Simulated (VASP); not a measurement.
# KTaO3 (Pm-3m) in VASP: single point with PBE

Aim: the single point of KTaO3 with PBE.

All numbers are computed with VASP 6.6.1; they aren't measurements. Logs are shortened: lines on timing, memory, paths and dates and some standing lists are left out, and cuts for length are marked.

**1. The cell of the first run**

Symmetry: Pm-3m, No. 221, cubic system. Conventional cell: a = 3.988 Å, b = 3.988 Å, c = 3.988 Å, α = 90.00°, β = 90.00°, γ = 90.00°. K (site symmetry m-3m) has 12 O at 2.82 Å and 8 Ta at 3.45 Å within 3.7 Å. Within 2.6 Å of Ta (site symmetry m-3m) lie 6 O at 1.99 Å. Within 2.6 Å of O (site symmetry 4/mmm) lie 2 Ta at 1.99 Å.

**2. Single point, PBE**

Input file POSCAR:

```
KTaO3
1.0
    3.9883000000      0.0000000000      0.0000000000
    0.0000000000      3.9883000000      0.0000000000
    0.0000000000      0.0000000000      3.9883000000
K Ta O
1 1 3
Direct
    0.5000000000      0.5000000000      0.5000000000
    0.0000000000      0.0000000000      0.0000000000
    0.5000000000      0.0000000000      0.0000000000
    0.0000000000      0.5000000000      0.0000000000
    0.0000000000      0.0000000000      0.5000000000
```

Input file INCAR.step1:

```
SYSTEM = KTaO3
PREC = Accurate
ENCUT = 520
EDIFF = 1E-6
ISMEAR = 0
SIGMA = 0.01
LREAL = .False.
LASPH = .True.
NELM = 120
ALGO = Normal
ISIF = 2
LWAVE = .False.
LCHARG = .True.
LMAXMIX = 4
GGA = PE
NBANDS = 27
GGA_COMPAT = .False.
NEDOS = 2001
LORBIT = 11
```

Input file KPOINTS.step1:

```
regular mesh
0
Gamma
  6 6 6
  0 0 0
```

Input file INCAR.step2:

```
SYSTEM = KTaO3
PREC = Accurate
ENCUT = 520
EDIFF = 1E-6
ISMEAR = -5
SIGMA = 0.01
LREAL = .False.
LASPH = .True.
NELM = 120
ALGO = Normal
ISIF = 2
LWAVE = .False.
LCHARG = .False.
LMAXMIX = 4
GGA = PE
LORBIT = 11
NBANDS = 27
NEDOS = 1001
ICHARG = 11
GGA_COMPAT = .False.
```

Input file KPOINTS.step2:

```
regular mesh
0
Gamma
  9 9 9
  0 0 0
```

Potentials or basis: VASP PAW PBE potentials, release 64 (K_sv, Ta_pv, O).

Launch:

```bash
cat potpaw_PBE.64/K_sv/POTCAR potpaw_PBE.64/Ta_pv/POTCAR potpaw_PBE.64/O/POTCAR > POTCAR
cp INCAR.step1 INCAR
cp KPOINTS.step1 KPOINTS
mpirun -np 1 vasp_std > vasp.out
cp INCAR.step2 INCAR
cp KPOINTS.step2 KPOINTS
mpirun -np 1 vasp_std > vasp.out
```

OUTCAR:

```text
SYSTEM = KTaO3
   PREC = Accurate
   ENCUT = 520
   EDIFF = 1E-6
   ISMEAR = -5
   LREAL = .False.
   LASPH = .True.
   NELM = 120
   ISIF = 2
   GGA = PE
   LORBIT = 11
   ICHARG = 11

 ion  position               nearest neighbor table
   1  0.500  0.500  0.500-   3 2.82   4 2.82   5 2.82   3 2.82   4 2.82   3 2.82   5 2.82   3 2.82
                             4 2.82   5 2.82   4 2.82   5 2.82   2 3.45   2 3.45   2 3.45   2 3.45
   2  0.000  0.000  0.000-   3 1.99   4 1.99   5 1.99   5 1.99   4 1.99   3 1.99   1 3.45   1 3.45
                             1 3.45   1 3.45   1 3.45   1 3.45   1 3.45   1 3.45
   3  0.500  0.000  0.000-   2 1.99   2 1.99   1 2.82   1 2.82   1 2.82   1 2.82
   4  0.000  0.500  0.000-   2 1.99   2 1.99   1 2.82   1 2.82   1 2.82   1 2.82
   5  0.000  0.000  0.500-   2 1.99   2 1.99   1 2.82   1 2.82   1 2.82   1 2.82

  LATTYP: Found a simple cubic cell.
 ALAT       =     3.9883000000

  Lattice vectors:

 A1 = (   3.9883000000,   0.0000000000,   0.0000000000)
 A2 = (   0.0000000000,   3.9883000000,   0.0000000000)
 A3 = (   0.0000000000,   0.0000000000,   3.9883000000)

Analysis of symmetry for initial positions (statically):
=====================================================================
 Subroutine PRICEL returns:
 Original cell was already a primitive cell.

 Routine SETGRP: Setting up the symmetry group for a
 simple cubic supercell.

 Subroutine GETGRP returns: Found 48 space group operations
 (whereof 48 operations were pure point group operations)
 out of a pool of 48 trial point group operations.

The static configuration has the point symmetry O_h .

Analysis of symmetry for dynamics (positions and initial velocities):
=====================================================================
 Subroutine PRICEL returns:
 Original cell was already a primitive cell.

 Routine SETGRP: Setting up the symmetry group for a
 simple cubic supercell.

 Subroutine GETGRP returns: Found 48 space group operations
 (whereof 48 operations were pure point group operations)
 out of a pool of 48 trial point group operations.

The dynamic configuration has the point symmetry O_h .

 Subroutine INISYM returns: Found 48 space group operations
 (whereof 48 operations are pure point group operations),
 and found     1 'primitive' translations

----------------------------------------------------------------------------------------

[... 110 lines left out ...]
   PSTRESS=    0.0 pullay stress
   NELECT =      38.0000    total number of electrons
   NUPDOWN=      -1.0000    fix difference up-down
   EMIN   =  10.00;   EMAX   =-10.00  energy-range for DOS
   EFERMI =   0.00;   METHOD = LEGACY
   ISMEAR =    -5;   SIGMA  =   0.01  broadening in eV -4-tet -1-fermi 0-gaus
   EFERMI_NEDOS =   21; number of points for ismear=-14 and -15
   IALGO  =     38    algorithm
   IMIX   =      4    mixing-type and parameters
     AMIX     =   0.40;   BMIX     =  1.00
     AMIX_MAG =   1.60;   BMIX_MAG =  1.00
  volume/ion in A,a.u.               =      12.69        85.62
  Fermi-wavevector in a.u.,A,eV,Ry     =   1.380008  2.607837 25.911228  1.904422
  Thomas-Fermi vector in A             =   2.504925
   LORBIT       =     11    0 simple, 1 ext, 2 COOP (PROOUT), +10 PAW based schemes
   GGA     = PE    functional components
   LHFCALC =     F    Hartree Fock is set to
   AEXX    =    0.0000 exact exchange contribution
   IVDW    =     0    specifies the selected vdW correction
   LEPSILON=     F    determine dielectric tensor
   LRPA    =     F    only Hartree local field effects (RPA)
 non-spin polarized calculation
 Fermi weights with tetrahedron method with Bloechl corrections
  energy-cutoff  :      520.00
  volume of cell :       63.44
 maximum number of plane-waves:      1743
 NGX is ok and might be reduce to    30

 number of electron      37.9999976 magnetization

 Free energy of the ion-electron system (eV)
  ---------------------------------------------------
  ext. energy  EPLUGINS =         0.00000000
  ---------------------------------------------------
  free energy    TOTEN  =       -41.03007854 eV

  energy without entropy =      -41.03007854  energy(sigma->0) =      -41.03007854

 E-fermi :   1.7846     XC(G=0): -10.8739

 val. band max:        1.7669076453   @ k =   0.4444   0.4444   0.4444
 cond. band min:       3.9775259141   @ k =   0.0000   0.0000   0.0000
 fundamental gap:      2.2106182688
 Fermi energy:         1.7846429020

 k-point     1 :       0.0000    0.0000    0.0000
  band No.  band energies     occupation
      1     -32.3224      2.00000
      2     -32.3224      2.00000
      3     -32.3224      2.00000
      4     -25.5205      2.00000
      5     -15.7493      2.00000
      6     -15.0429      2.00000
[... 709 lines left out ...]
     26      12.3902      0.00000
     27      12.6243      0.00000

 [... further k-points ...]

------------------------ aborting loop because EDIFF is reached ----------------------------------------

  FORCE on cell =-STRESS in cart. coord.  units (eV):
  Direction    XX          YY          ZZ          XY          YZ          ZX
  --------------------------------------------------------------------------------------
  -------------------------------------------------------------------------------------
  Total        2.3999677      2.3999677      2.3999677     -0.0000000     -0.0000000      0.0000000
  in kB       60.6111500     60.6111500     60.6111500     -0.0000000     -0.0000000      0.0000000
  external PRESSURE =      60.6111500 kB  Pullay stress =       0.0000000 kB

 VOLUME and BASIS-vectors are now :
 -----------------------------------------------------------------------------
  energy-cutoff  :      520.00
  volume of cell :       63.44
      direct lattice vectors                 reciprocal lattice vectors
     3.988300000  0.000000000  0.000000000     0.250733395  0.000000000  0.000000000
     0.000000000  3.988300000  0.000000000     0.000000000  0.250733395  0.000000000
     0.000000000  0.000000000  3.988300000     0.000000000  0.000000000  0.250733395

 POSITION                                       TOTAL-FORCE (eV/Angst)
 -----------------------------------------------------------------------------------
      1.99415      1.99415      1.99415         0.000000      0.000000      0.000000
      0.00000      0.00000      0.00000         0.000000      0.000000      0.000000
      1.99415      0.00000      0.00000         0.000000      0.000000      0.000000
      0.00000      1.99415      0.00000         0.000000      0.000000      0.000000
      0.00000      0.00000      1.99415         0.000000      0.000000      0.000000
 -----------------------------------------------------------------------------------
    total drift:                                0.000000     -0.000000      0.000000

  FREE ENERGIE OF THE ION-ELECTRON SYSTEM (eV)
  ---------------------------------------------------
  free  energy   TOTEN  =       -41.0300785356 eV

  energy  without entropy=      -41.0300785356  energy(sigma->0) =      -41.03007854

 total charge

# of ion       s       p       d       tot
------------------------------------------
    1        1.962   5.607   0.049   7.617
    2        0.348   6.357   2.058   8.763
    3        1.563   3.523   0.000   5.085
    4        1.563   3.523   0.000   5.085
    5        1.563   3.523   0.000   5.085
--------------------------------------------------
tot          6.998  22.532   2.107  31.637
```

OUTCAR.step1:

```text
SYSTEM = KTaO3
   PREC = Accurate
   ENCUT = 520
   EDIFF = 1E-6
   ISMEAR = 0
   LREAL = .False.
   LASPH = .True.
   NELM = 120
   ISIF = 2
   GGA = PE
[... 831 lines left out ...]

  FREE ENERGIE OF THE ION-ELECTRON SYSTEM (eV)
  ---------------------------------------------------
  free  energy   TOTEN  =       -41.0290391837 eV

  energy  without entropy=      -41.0290391837  energy(sigma->0) =      -41.02903918

 total charge

# of ion       s       p       d       tot
------------------------------------------
    1        1.962   5.607   0.049   7.617
    2        0.348   6.357   2.057   8.762
    3        1.563   3.523   0.000   5.086
    4        1.563   3.523   0.000   5.086
    5        1.563   3.523   0.000   5.086
--------------------------------------------------
tot          6.998  22.532   2.106  31.637
```

It took 65 s on 1 thread of Intel Xeon 8481C, shared host; peak memory 0.2 GiB.

What came out:

| Quantity | Value |
| --- | --- |
| Valence electrons inside the program's atomic spheres | K 7.62; Ta 8.76; O 5.08 |

Levels at points of the mesh, in eV from the valence-band top:
| k point | band 17 | band 18 | band 19 | band 20 | band 21 | band 22 |
| --- | --- | --- | --- | --- | --- | --- |
| (0.00, 0.00, 0.00) | -0.59 | -0.59 | -0.59 | 2.21 | 2.21 | 2.21 |

Caveat: spin-orbit coupling is left out, which moves the levels of the heavy elements.
